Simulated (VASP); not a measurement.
# SnTe (P1) in VASP: further runs, part 2 of 2

VASP 6.6.1. Earlier steps stand in the parts before.

## 4. Single point, PBEsol

Input file INCAR:

```
PREC     = Accurate       # precision mode
ENCUT    = 500            # plane-wave cutoff, eV
EDIFF    = 1E-6           # SCF threshold, eV
ISMEAR   = -1             # smearing method
SIGMA    = 0.05           # smearing width, eV
LREAL    = False          # projectors in reciprocal space
LASPH    = True           # aspherical terms in the spheres
NELM     = 120            # most SCF steps
ALGO     = Normal         # electronic algorithm
ISIF     = 2              # what is computed and relaxed
LWAVE    = False          # write WAVECAR
LCHARG   = True           # write CHGCAR
GGA      = PS             # functional
LELF     = True           # ELF
LVHAR    = True         
NBANDS   = 17             # bands
GGA_COMPAT= False
```

Input file KPOINTS:

```
regular mesh
0
Gamma
  4 4 4
```

Input file POSCAR:

```
SnTe
1.0
   -0.0965600000      3.6660900000      3.5651100000
    3.4024600000      0.0587000000      3.4098500000
    3.5745200000      3.6828900000     -0.1133600000
Sn Te
1 1
Direct
    0.9930709050      0.0105077719      0.9971972007
    0.7534500000      0.7535400000      0.7472100000
```

Command:

```bash
> cat potpaw_PBE.64/Sn_d/POTCAR potpaw_PBE.64/Te/POTCAR > POTCAR
> mpirun -np 1 vasp_std > vasp.out
```

Wall time 50 s (1 thread of Intel Xeon 8481C, shared host); peak memory 0.25 GiB.

Results (log left out):

```
Free energy            : -7.6290 eV
Pressure               : -0.9 GPa
Largest force          : 0.365 eV/Å
Band gap on the k mesh : zero (bands 10 and 11 overlap by 0.06 eV)
```

Forces on the atoms (eV/Å):
```
Sn  -0.133  0.334 -0.065
Te   0.133 -0.334  0.065
```

Stress tensor (GPa, compression positive):
```
-0.97 -0.09  0.40
-0.09 -0.74 -0.28
 0.40 -0.28 -0.97
```

Levels at points of the mesh, in eV from the Fermi level:
| k point | band 7 | band 8 | band 9 | band 10 | band 11 | band 12 | band 13 | band 14 |
| --- | --- | --- | --- | --- | --- | --- | --- | --- |
| (0.00, 0.00, 0.00) | -5.18 | -2.20 | -2.11 | -1.90 | 0.57 | 0.95 | 1.35 | 3.95 |
| (0.50, 0.00, 0.00) | -6.95 | -2.65 | -2.54 | -2.17 | 1.48 | 2.07 | 3.21 | 5.52 |
| (0.00, 0.50, 0.00) | -7.37 | -2.86 | -2.53 | -2.21 | 1.52 | 1.93 | 3.74 | 5.46 |
| (0.50, 0.50, 0.00) | -7.53 | -3.39 | -3.28 | -0.83 | -0.06 | 3.88 | 3.94 | 5.45 |
| (0.00, 0.00, 0.50) | -7.03 | -2.64 | -2.48 | -2.06 | 1.45 | 2.15 | 3.22 | 5.55 |
| (0.50, 0.00, 0.50) | -7.52 | -3.31 | -3.17 | -0.69 | 0.04 | 3.86 | 3.97 | 5.19 |
| (0.00, 0.50, 0.50) | -7.52 | -3.36 | -3.33 | -0.84 | -0.07 | 3.88 | 3.93 | 5.45 |
| (0.50, 0.50, 0.50) | -7.24 | -2.86 | -2.43 | -2.18 | 1.41 | 2.07 | 3.54 | 5.47 |

Caveat: the k points lie up to 0.40 Å⁻¹ apart; semilocal functionals underestimate gaps, and a narrow one can read as zero; the PAW data sets were made with another functional, which shifts forces and pressure a little; spin-orbit coupling is left out, which moves the levels of the heavy elements.

## 5. Single point, PBEsol

This run uses another cell than the first one, of 45.39 Å³/atom.

Input file INCAR:

```
ALGO     = Normal         # electronic algorithm
EDIFF    = 1E-6           # SCF threshold, eV
ENCUT    = 500            # plane-wave cutoff, eV
GGA      = PS             # functional
GGA_COMPAT= F            
ISIF     = 2              # what is computed and relaxed
ISMEAR   = -1             # smearing method
LASPH    = T              # aspherical terms in the spheres
LCHARG   = F              # write CHGCAR
LREAL    = F              # projectors in reciprocal space
LWAVE    = F              # write WAVECAR
NBANDS   = 17             # bands
NELM     = 120            # most SCF steps
PREC     = Accurate       # precision mode
SIGMA    = 0.05           # smearing width, eV
```

Input file KPOINTS:

```
k-points
0
Gamma
  4 4 4
```

Input file POSCAR:

```
SnTe
1.0
   -0.0963987977      3.6599696380      3.5591582193
    3.3967797557      0.0586020032      3.4041574185
    3.5685525098      3.6767415912     -0.1131707509
Sn Te
1 1
Direct
    0.9937600000      0.0098100000      0.9978800000
    0.7534500000      0.7535400000      0.7472100000
```

Potentials or basis: VASP PAW PBE potentials, release 64 (Sn_d, Te).

Command:

```bash
> cat potpaw_PBE.64/Sn_d/POTCAR potpaw_PBE.64/Te/POTCAR > POTCAR
> mpirun -np 1 vasp_std > vasp.out
```

OUTCAR:

```text
EDIFF = 1E-6
   ENCUT = 500
   GGA = PS
   ISIF = 2
   ISMEAR = -1
   LASPH = T
   LREAL = F
   NELM = 120
   PREC = Accurate

 ion  position               nearest neighbor table
   1  0.994  0.010  0.998-   2 2.96   2 3.04   2 3.18   2 3.20
   2  0.753  0.754  0.747-   1 2.96   1 3.04   1 3.18   1 3.20

  Warning from LATTYP: Got some problem with cell dimensions!
  Tried to take original basis but could not verify dimensions!
  LATTYP: Found a triclinic cell.
 ALAT       =     5.0489639936
 B/A-ratio  =     1.0275910817
 C/A-ratio  =     0.9525416851
 COS(alpha) =     0.0020507461
 COS(beta)  =     0.4603380800
 COS(gamma) =     0.5194428496

  Lattice vectors:

 A1 = (   0.1717727541,   3.6181395880,  -3.5173281694)
 A2 = (   3.6649513075,   0.0167719532,  -3.6723289702)
 A3 = (  -3.3967797557,  -0.0586020032,  -3.4041574185)

Analysis of symmetry for initial positions (statically):
=====================================================================
[... 167 lines left out ...]
  ---------------------------------------------------
  free energy    TOTEN  =        -7.63304284 eV

  energy without entropy =       -7.62445335  energy(sigma->0) =       -7.62874810

 E-fermi :   3.3801     XC(G=0):  -7.7999

 val. band max:        3.3742364661   @ k =   0.5000  -0.2500   0.2500
 cond. band min:       3.4104468153   @ k =   0.5000  -0.0000   0.5000
 fundamental gap:      0.0362103492
 Fermi energy:         3.3800905495

 k-point     1 :       0.0000    0.0000    0.0000
  band No.  band energies     occupation
      1     -18.3603      2.00000
      2     -18.3569      2.00000
      3     -18.3509      2.00000
      4     -18.3423      2.00000
      5     -18.3371      2.00000
      6      -8.4677      2.00000
[... 457 lines left out ...]
      4     -18.3415      2.00000
      5     -18.3362      2.00000
      6      -7.7272      2.00000
[... 9 lines left out ...]
     16      10.4661      0.00000
     17      11.3423      0.00000

 [... further k-points ...]

------------------------ aborting loop because EDIFF is reached ----------------------------------------

  FORCE on cell =-STRESS in cart. coord.  units (eV):
  Direction    XX          YY          ZZ          XY          YZ          ZX
  --------------------------------------------------------------------------------------
  -------------------------------------------------------------------------------------
  Total       -0.5029287     -0.3708018     -0.5001403     -0.0506726     -0.1603738      0.2284256
  in kB       -8.8760536     -6.5441819     -8.8268411     -0.8943076     -2.8303941      4.0314221
  external PRESSURE =      -8.0823589 kB  Pullay stress =       0.0000000 kB

 VOLUME and BASIS-vectors are now :
 -----------------------------------------------------------------------------
  energy-cutoff  :      500.00
  volume of cell :       90.78
      direct lattice vectors                 reciprocal lattice vectors
    -0.096398798  3.659969638  3.559158219    -0.137944918  0.138049471  0.135269458
     3.396779756  0.058602003  3.404157419     0.148712178 -0.139787743  0.147774990
     3.568552510  3.676741591 -0.113170751     0.134945404  0.136788229 -0.137007730

 POSITION                                       TOTAL-FORCE (eV/Angst)
 -----------------------------------------------------------------------------------
      3.49851      7.30665      3.45741        -0.134715      0.328671     -0.065895
      5.15344      5.54906      5.16225         0.134715     -0.328671      0.065895
 -----------------------------------------------------------------------------------
    total drift:                                0.000035      0.000059     -0.000172

  FREE ENERGIE OF THE ION-ELECTRON SYSTEM (eV)
  ---------------------------------------------------
  free  energy   TOTEN  =        -7.6330428401 eV

  energy  without entropy=       -7.6244533508  energy(sigma->0) =       -7.62874810
```

OSZICAR:

```text
N       E                     dE             d eps       ncg     rms          rms(c)
DAV:   1     0.119496398563E+03    0.11950E+03   -0.90797E+03  1232   0.114E+03
DAV:   2     0.387249253063E+01   -0.11562E+03   -0.11268E+03  1322   0.286E+02
DAV:   3    -0.739640350008E+01   -0.11269E+02   -0.11147E+02  1483   0.882E+01
DAV:   4    -0.774156044585E+01   -0.34516E+00   -0.34500E+00  1442   0.163E+01
DAV:   5    -0.775672846750E+01   -0.15168E-01   -0.15168E-01  1776   0.322E+00    0.494E+00
DAV:   6    -0.763752813635E+01    0.11920E+00   -0.29807E-01  1617   0.294E+00    0.341E+00
DAV:   7    -0.763328446505E+01    0.42437E-02   -0.53091E-02  1361   0.101E+00    0.115E+00
DAV:   8    -0.763272531474E+01    0.55915E-03   -0.59038E-03  1435   0.507E-01    0.232E-01
DAV:   9    -0.763292561045E+01   -0.20030E-03   -0.12080E-03  1395   0.202E-01    0.569E-02
DAV:  10    -0.763298114416E+01   -0.55534E-04   -0.14532E-04  1436   0.707E-02    0.278E-02
DAV:  11    -0.763304239801E+01   -0.61254E-04   -0.92444E-05  1307   0.458E-02    0.217E-02
DAV:  12    -0.763304284013E+01   -0.44213E-06   -0.47481E-06  1514   0.121E-02
   1 F= -.76330428E+01 E0= -.76287481E+01  d E =-.858949E-02
```

stdout:

```text
POSCAR found type information on POSCAR SnTe
 POSCAR found :  2 types and       2 ions
 scaLAPACK will be used
 -----------------------------------------------------------------------------
|                                                                             |
|                                                                             |
|     You enforced a specific xc type in the INCAR file but a different       |
|     I HOPE YOU KNOW WHAT YOU ARE DOING!                                     |
|                                                                             |
 -----------------------------------------------------------------------------

 LDA part: xc-table for (Slater+PW92), standard interpolation
 POSCAR, INCAR and KPOINTS ok, starting setup
 FFT: planning ... GRIDC
 FFT: planning ... GRID_SOFT
 FFT: planning ... GRID
 WAVECAR not read
 entering main loop
```

Wall time 48 s (1 thread of Intel Xeon 8481C, shared host); peak memory 0.25 GiB.

What came out:

```yaml
Free_energy: -7.6330 eV
Pressure: -0.8 GPa
Largest_force: 0.361 eV/Å
Band_gap_on_the_k_mesh: zero (bands 10 and 11 overlap by 0.07 eV)
```

Forces on the atoms (eV/Å):
```
Sn  -0.135  0.329 -0.066
Te   0.135 -0.329  0.066
```

Caveat: the k points lie up to 0.40 Å⁻¹ apart; semilocal functionals underestimate gaps, and a narrow one can read as zero; the PAW data sets were made with another functional, which shifts forces and pressure a little; spin-orbit coupling is left out, which moves the levels of the heavy elements.

## 6. Summary

| cell | gap on the mesh (eV) | pressure (GPa) | largest force (eV/Å) |
| --- | --- | --- | --- |
| a = 5.115, b = 4.817, c = 5.134 Å, angles 61.0, 60.9, 60.7°, 2 atoms, atomic positions A | none | -0.9 | 0.34 |
| a = 5.115, b = 4.817, c = 5.134 Å, angles 61.0, 60.9, 60.7°, 2 atoms, atomic positions B | none | -0.9 | 0.35 |
| a = 5.115, b = 4.817, c = 5.134 Å, angles 61.0, 60.9, 60.7°, 2 atoms, atomic positions C | none | -0.9 | 0.37 |
| a = 5.106, b = 4.809, c = 5.125 Å, angles 61.0, 60.9, 60.7°, 2 atoms, atomic positions B | none | -0.8 | 0.36 |

Alike in all rows: task single point; level PBEsol; potentials or basis VASP PAW PBE potentials, release 64 (Sn_d, Te); no spin polarisation; k mesh 4 × 4 × 4; cutoff (eV) 500; smearing fermi-dirac 0.05 eV.

Caveats: all runs use coarse meshes; semilocal functionals underestimate gaps, and a narrow one can read as zero; the PAW data sets were made with another functional, which shifts forces and pressure a little; spin-orbit coupling is left out, which moves the levels of the heavy elements.

Total energies depend on the potentials used, so only differences within one code and one set of settings carry meaning.

The gap in the log of VASP goes by the Fermi energy; the results here count the filled bands.